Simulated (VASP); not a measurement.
# Si (Fd-3m) in VASP: notebook

Si is run at these levels: LDA; tasks: single point.

All numbers are computed with VASP 6.6.1; they aren't measurements. Logs are shortened: lines on timing, memory, paths and dates and some standing lists are left out, and cuts for length are marked.

## (1) The cell of the first run

The structure is cubic, space group Fd-3m (No. 227). The conventional cell has a = 5.402 Å, b = 5.402 Å, c = 5.402 Å, α = 90.00°, β = 90.00°, γ = 90.00°. Si (site symmetry -43m) has 4 Si at 2.34 Å within 3.1 Å.

## (2) Single point, LDA

Contents of INCAR:

```
SYSTEM = Si
  PREC = Accurate
  ENCUT = 520
  EDIFF = 1E-6
  ISMEAR = 0
  SIGMA = 0.02
  LREAL = Auto
  LASPH = .True.
  NELM = 100
  ALGO = Normal
  ISIF = 2
  LWAVE = .False.
  LCHARG = .False.
  GGA = CA
  NBANDS = 86
```

Contents of KPOINTS:

```
Automatic mesh
0
Gamma
  3 3 3
  0 0 0
```

Contents of POSCAR:

```
Si
1.0
   -5.4019422760     -5.4019422760      5.4019422760
    5.4019422760     -5.4019422760     -5.4019422760
    5.4019422760      5.4019422760      5.4019422760
Si
32
Direct
    0.2500000000      0.7500000000      0.7500000000
    0.0000000000      0.7500000000      0.0000000000
    0.5000000000      0.5000000000      0.7500000000
    0.2500000000      0.5000000000      0.0000000000
    0.0000000000      0.5000000000      0.2500000000
    0.7500000000      0.7500000000      0.2500000000
    0.5000000000      0.7500000000      0.5000000000
    0.0000000000      0.0000000000      0.7500000000
    0.7500000000      0.2500000000      0.7500000000
    0.5000000000      0.2500000000      0.0000000000
    0.2500000000      0.2500000000      0.2500000000
    0.0000000000      0.2500000000      0.5000000000
    0.7500000000      0.5000000000      0.5000000000
    0.7500000000      0.0000000000      0.0000000000
    0.5000000000      0.0000000000      0.2500000000
    0.2500000000      0.0000000000      0.5000000000
    0.2500000000      0.7500000000      0.5000000000
    0.0000000000      0.7500000000      0.7500000000
    0.5000000000      0.5000000000      0.5000000000
    0.2500000000      0.5000000000      0.7500000000
    0.0000000000      0.5000000000      0.0000000000
    0.7500000000      0.7500000000      0.0000000000
    0.5000000000      0.7500000000      0.2500000000
    0.0000000000      0.0000000000      0.5000000000
    0.7500000000      0.2500000000      0.5000000000
    0.5000000000      0.2500000000      0.7500000000
    0.2500000000      0.2500000000      0.0000000000
    0.0000000000      0.2500000000      0.2500000000
    0.7500000000      0.5000000000      0.2500000000
    0.7500000000      0.0000000000      0.7500000000
    0.5000000000      0.0000000000      0.0000000000
    0.2500000000      0.0000000000      0.2500000000
```

Potentials or basis: VASP PAW LDA potentials, release 64 (Si).

Started as:

```console
$ cat potpaw_LDA.64/Si/POTCAR > POTCAR
$ mpirun -np 1 vasp_std > vasp.out
```

OUTCAR:

```text
SYSTEM = Si
   PREC = Accurate
   ENCUT = 520
   EDIFF = 1E-6
   ISMEAR = 0
   LREAL = Auto
   LASPH = .True.
   NELM = 100
   ISIF = 2
   GGA = CA

 ion  position               nearest neighbor table
   1  0.250  0.750  0.750-  17 2.34  18 2.34  20 2.34  31 2.34
   2  0.000  0.750  0.000-  18 2.34  21 2.34  22 2.34  32 2.34
   3  0.500  0.500  0.750-  19 2.34  20 2.34  22 2.34  26 2.34
   4  0.250  0.500  0.000-  20 2.34  21 2.34  23 2.34  27 2.34
   5  0.000  0.500  0.250-  17 2.34  21 2.34  28 2.34  29 2.34
   6  0.750  0.750  0.250-  22 2.34  23 2.34  24 2.34  29 2.34
[... 24 lines left out ...]
  31  0.500  0.000  0.000-   1 2.34  10 2.34  14 2.34  15 2.34
  32  0.250  0.000  0.250-   2 2.34  11 2.34  15 2.34  16 2.34

  LATTYP: Found a body centered cubic cell.
 ALAT       =    10.8038845520

  Lattice vectors:

 A1 = (  -5.4019422760,  -5.4019422760,   5.4019422760)
 A2 = (   5.4019422760,  -5.4019422760,  -5.4019422760)
 A3 = (   5.4019422760,   5.4019422760,   5.4019422760)

Analysis of symmetry for initial positions (statically):
=====================================================================
 Subroutine PRICEL returns following result:

  LATTYP: Found a face centered cubic cell.
 ALAT       =     5.4019422760

  Lattice vectors:

 A1 = (   2.7009711380,   0.0000000000,  -2.7009711380)
 A2 = (   0.0000000000,   2.7009711380,  -2.7009711380)
 A3 = (   2.7009711380,   2.7009711380,   0.0000000000)

  16 primitive cells build up your supercell.

 Routine SETGRP: Setting up the symmetry group for a
 body centered cubic supercell.

 Subroutine GETGRP returns: Found 48 space group operations
 (whereof 24 operations were pure point group operations)
 out of a pool of 48 trial point group operations.

The static configuration has the point symmetry T_d .
 The point group associated with its full space group is O_h .

Analysis of symmetry for dynamics (positions and initial velocities):
=====================================================================
 Subroutine PRICEL returns following result:

  LATTYP: Found a face centered cubic cell.
 ALAT       =     5.4019422760

  Lattice vectors:

 A1 = (   2.7009711380,   0.0000000000,  -2.7009711380)
 A2 = (   0.0000000000,   2.7009711380,  -2.7009711380)
 A3 = (   2.7009711380,   2.7009711380,   0.0000000000)

  16 primitive cells build up your supercell.

 Routine SETGRP: Setting up the symmetry group for a
 body centered cubic supercell.

 Subroutine GETGRP returns: Found 48 space group operations
 (whereof 24 operations were pure point group operations)
 out of a pool of 48 trial point group operations.

The dynamic configuration has the point symmetry T_d .
 The point group associated with its full space group is O_h .

 Subroutine INISYM returns: Found 48 space group operations
 (whereof 24 operations are pure point group operations),
 and found    16 'primitive' translations

----------------------------------------------------------------------------------------

                                     Primitive cell

  volume of cell :      39.4085

  direct lattice vectors                    reciprocal lattice vectors
     2.700971138  0.000000000 -2.700971138     0.185118602 -0.185118602 -0.185118602
     0.000000000  2.700971138 -2.700971138    -0.185118602  0.185118602 -0.185118602
     2.700971138  2.700971138  0.000000000     0.185118602  0.185118602  0.185118602

  length of vectors
     3.819750015  3.819750015  3.819750015     0.320634823  0.320634823  0.320634823

  position of ions in fractional coordinates (direct lattice)
     0.250000000  0.250000000  0.250000000
     0.500000000  0.500000000  0.500000000

  ion indices of the primitive-cell ions
   primitive index   ion index
                 1           1
                 2          17

----------------------------------------------------------------------------------------

 KPOINTS: Automatic mesh

Automatic generation of k-mesh.
 Grid dimensions read from file:
 generate k-points for:    3    3    3

 Generating k-lattice:

  Cartesian coordinates                     Fractional coordinates (reciprocal lattice)
     0.000000000 -0.030853100  0.030853100     0.333333333  0.000000000  0.000000000
     0.030853100 -0.030853100  0.000000000     0.000000000  0.333333333  0.000000000
     0.030853100  0.000000000  0.030853100     0.000000000  0.000000000  0.333333333

  Length of vectors
     0.043632873  0.043632873  0.043632873

  Shift w.r.t. Gamma in fractional coordinates (k-lattice)
     0.000000000  0.000000000  0.000000000

 Subroutine IBZKPT returns following result:
 ===========================================

 Found      4 irreducible k-points:

 Following reciprocal coordinates:
            Coordinates               Weight
  0.000000  0.000000  0.000000      1.000000
  0.333333  0.000000  0.000000     12.000000
  0.333333  0.333333  0.000000      8.000000
 -0.333333  0.333333  0.333333      6.000000
   k-points           NKPTS =      4   k-points in BZ     NKDIM =      4   number of bands    NBANDS=     86
   number of dos      NEDOS =    301   number of ions     NIONS =     32
   total plane-waves  NPLWV = 343000
   dimension x,y,z NGX =    70 NGY =   70 NGZ =   70
   dimension x,y,z NGXF=   140 NGYF=  140 NGZF=  140
   ions per type =              32
   NGX,Y,Z   is equivalent  to a cutoff of  12.44, 12.44, 12.44 a.u.
   NGXF,Y,Z  is equivalent  to a cutoff of  24.88, 24.88, 24.88 a.u.
 SYSTEM =  Si
   PREC   = accura    normal or accurate (medium, high low for compatibility)
   ISTART =      0    job   : 0-new  1-cont  2-samecut
   ICHARG =      2    charge: 1-file 2-atom 10-const
   ISPIN  =      1    spin polarized calculation?
   LNONCOLLINEAR =      F non collinear calculations
   LSORBIT =      F    spin-orbit coupling
   LASPH  =      T    aspherical Exc in radial PAW
   ENCUT  =  520.0 eV  38.22 Ry    6.18 a.u.  17.40 17.40 17.40*2*pi/ulx,y,z
   NELM   =    100;   NELMIN=  2; NELMDL= -5     # of ELM steps
   EDIFF  = 0.1E-05   stopping-criterion for ELM
   LREAL  =      T    real-space projection
   EDIFFG = 0.1E-04   stopping-criterion for IOM
   NSW    =      0    number of steps for IOM
   IBRION =     -1    ionic relax: 0-MD 1-quasi-New 2-CG
   NFREE  =      0    steps in history (QN), initial steepest desc. (CG)
   ISIF   =      2    stress and relaxation
   ISYM   =      2    0-nonsym 1-usesym 2-fastsym
   POTIM  = 0.5000    time-step for ionic-motion
   TEBEG  =    0.0;   TEEND  =   0.0 temperature during run
   PSTRESS=    0.0 pullay stress
   NELECT =     128.0000    total number of electrons
   NUPDOWN=      -1.0000    fix difference up-down
   EMIN   =  10.00;   EMAX   =-10.00  energy-range for DOS
   EFERMI =   0.00;   METHOD = LEGACY
   ISMEAR =     0;   SIGMA  =   0.02  broadening in eV -4-tet -1-fermi 0-gaus
   EFERMI_NEDOS =   21; number of points for ismear=-14 and -15
   IALGO  =     38    algorithm
   IMIX   =      4    mixing-type and parameters
     AMIX     =   0.40;   BMIX     =  1.00
     AMIX_MAG =   1.60;   BMIX_MAG =  1.00
  volume/ion in A,a.u.               =      19.70       132.97
  Fermi-wavevector in a.u.,A,eV,Ry     =   0.962147  1.818195 12.595285  0.925727
  Thomas-Fermi vector in A             =   2.091581
   LORBIT       =      0    0 simple, 1 ext, 2 COOP (PROOUT), +10 PAW based schemes
   GGA     = CA    functional components
   LHFCALC =     F    Hartree Fock is set to
   AEXX    =    0.0000 exact exchange contribution
   IVDW    =     0    specifies the selected vdW correction
   LEPSILON=     F    determine dielectric tensor
   LRPA    =     F    only Hartree local field effects (RPA)
 non-spin polarized calculation
 Gauss-broadening in eV      SIGMA  =   0.02
  energy-cutoff  :      520.00
  volume of cell :      630.54
 maximum number of plane-waves:     17007
 NGX is ok and might be reduce to    70
   NGX = 35   NGY = 35   NGZ = 35

 number of electron     127.9999985 magnetization

 Free energy of the ion-electron system (eV)
  ---------------------------------------------------
  ext. energy  EPLUGINS =         0.00000000
  ---------------------------------------------------
  free energy    TOTEN  =      -190.72734470 eV

  energy without entropy =     -190.72734470  energy(sigma->0) =     -190.72734470

 E-fermi :   6.0243     XC(G=0):  -9.6658

 val. band max:        5.9332350703   @ k =   0.0000   0.0000   0.0000
 cond. band min:       6.5072703219   @ k =   0.0000   0.0000   0.0000
 fundamental gap:      0.5740352516
 Fermi energy:         6.0243498095

 k-point     1 :       0.0000    0.0000    0.0000
  band No.  band energies     occupation
      1      -6.1336      2.00000
      2      -4.0574      2.00000
      3      -4.0574      2.00000
      4      -4.0574      2.00000
      5      -4.0574      2.00000
      6      -4.0574      2.00000
[... 68 lines left out ...]
     75       8.3087      0.00000
     76       8.3087      0.00000

 k-point     2 :       0.3333    0.0000    0.0000
  band No.  band energies     occupation
      1      -5.8883      2.00000
      2      -5.1703      2.00000
      3      -4.4956      2.00000
      4      -4.4956      2.00000
      5      -4.4956      2.00000
      6      -4.4956      2.00000
[... 68 lines left out ...]
     75       8.4792      0.00000
     76       8.5392      0.00000

 k-point     3 :       0.3333    0.3333    0.0000
  band No.  band energies     occupation
      1      -5.4068      2.00000
      2      -5.4068      2.00000
      3      -5.4068      2.00000
      4      -4.7349      2.00000
      5      -4.0087      2.00000
      6      -4.0087      2.00000
[... 68 lines left out ...]
     75       7.8888      0.00000
     76       7.8888      0.00000

 k-point     4 :      -0.3333    0.3333    0.3333
  band No.  band energies     occupation
      1      -5.6428      2.00000
      2      -4.9241      2.00000
      3      -4.9241      2.00000
      4      -4.9241      2.00000
      5      -4.9241      2.00000
      6      -4.2028      2.00000
[... 68 lines left out ...]
     75       7.9655      0.00000
     76       8.5940      0.00000
 [bands above 76 left out]

------------------------ aborting loop because EDIFF is reached ----------------------------------------

  FORCE on cell =-STRESS in cart. coord.  units (eV):
  Direction    XX          YY          ZZ          XY          YZ          ZX
  --------------------------------------------------------------------------------------
  -------------------------------------------------------------------------------------
  Total        0.2202303      0.2202303      0.2202303      0.0000000      0.0000000      0.0000000
  in kB        0.5596001      0.5596001      0.5596001      0.0000000      0.0000000      0.0000000
  external PRESSURE =       0.5596001 kB  Pullay stress =       0.0000000 kB

 VOLUME and BASIS-vectors are now :
 -----------------------------------------------------------------------------
  energy-cutoff  :      520.00
  volume of cell :      630.54
      direct lattice vectors                 reciprocal lattice vectors
    -5.401942276 -5.401942276  5.401942276     0.000000000 -0.092559301  0.092559301
     5.401942276 -5.401942276 -5.401942276     0.092559301 -0.092559301  0.000000000
     5.401942276  5.401942276  5.401942276     0.092559301  0.000000000  0.092559301

 POSITION                                       TOTAL-FORCE (eV/Angst)
 -----------------------------------------------------------------------------------
      6.75243     -1.35049      1.35049        -0.000000      0.000000     -0.000000
      4.05146     -4.05146     -4.05146        -0.000000      0.000000     -0.000000
      4.05146     -1.35049      4.05146        -0.000000      0.000000     -0.000000
      1.35049     -4.05146     -1.35049        -0.000000      0.000000     -0.000000
      4.05146     -1.35049     -1.35049        -0.000000      0.000000     -0.000000
      1.35049     -6.75243      1.35049        -0.000000      0.000000     -0.000000
[... 24 lines left out ...]
     -2.70097     -2.70097      2.70097         0.000000     -0.000000      0.000000
      0.00000      0.00000      2.70097         0.000000     -0.000000      0.000000
 -----------------------------------------------------------------------------------
    total drift:                               -0.000000     -0.000000     -0.000000

  FREE ENERGIE OF THE ION-ELECTRON SYSTEM (eV)
  ---------------------------------------------------
  free  energy   TOTEN  =      -190.7273446964 eV

  energy  without entropy=     -190.7273446964  energy(sigma->0) =     -190.72734470
```

Run time: 3.9 min. Hardware: 1 thread of Intel Xeon Platinum 8375C at 2.90GHz (Ice Lake), shared host; peak memory 0.54 GiB.

What came out:

| Quantity | Value |
| --- | --- |
| Free energy | -190.7273 eV |
| Pressure | 0.1 GPa |
| Band gap on the k mesh | 0.57 eV |

Levels at points of the mesh, in eV from the valence-band top:
```tsv
k point	band 61	band 62	band 63	band 64	band 65	band 66	band 67	band 68
(0.00, 0.00, 0.00)	-1.34	0.00	0.00	0.00	0.57	0.57	0.57	0.57
```

A k mesh can miss the band edges.

## (3) Single point, LDA

Contents of INCAR:

```
  ALGO = Normal
  EDIFF = 1E-7
  ENCUT = 520
  ISIF = 2
  ISMEAR = 0
  LASPH = T
  LCHARG = T
  LELF = T
  LREAL = Auto
  LVHAR = T
  LWAVE = F
  NBANDS = 86
  NELM = 100
  PREC = Accurate
  SIGMA = 0.02
```

Contents of KPOINTS:

```
k-points
0
Gamma
  3 3 3
```

POSCAR is that of step 2.

Potentials or basis: VASP PAW LDA potentials, release 64 (Si).

Started as:

```console
$ cat potpaw_LDA.64/Si/POTCAR > POTCAR
$ mpirun -np 1 vasp_std > vasp.out
```

It took 4.7 min on 1 thread of Intel Xeon Platinum 8375C at 2.90GHz (Ice Lake), shared host; peak memory 0.55 GiB.

The run converged. Its results:

| Item | Value |
| --- | --- |
| Free energy | -190.7273 eV |
| Pressure | 0.1 GPa |
| Band gap on the k mesh | 0.57 eV |

Levels at points of the mesh, in eV from the valence-band top:
| k point | band 62 | band 63 | band 64 | band 65 | band 66 | band 67 |
| --- | --- | --- | --- | --- | --- | --- |
| (0.00, 0.00, 0.00) | 0.00 | 0.00 | 0.00 | 0.57 | 0.57 | 0.57 |

A k mesh can miss the band edges. Expect the measured gap to be larger: semilocal functionals such as LDA lack the derivative discontinuity.
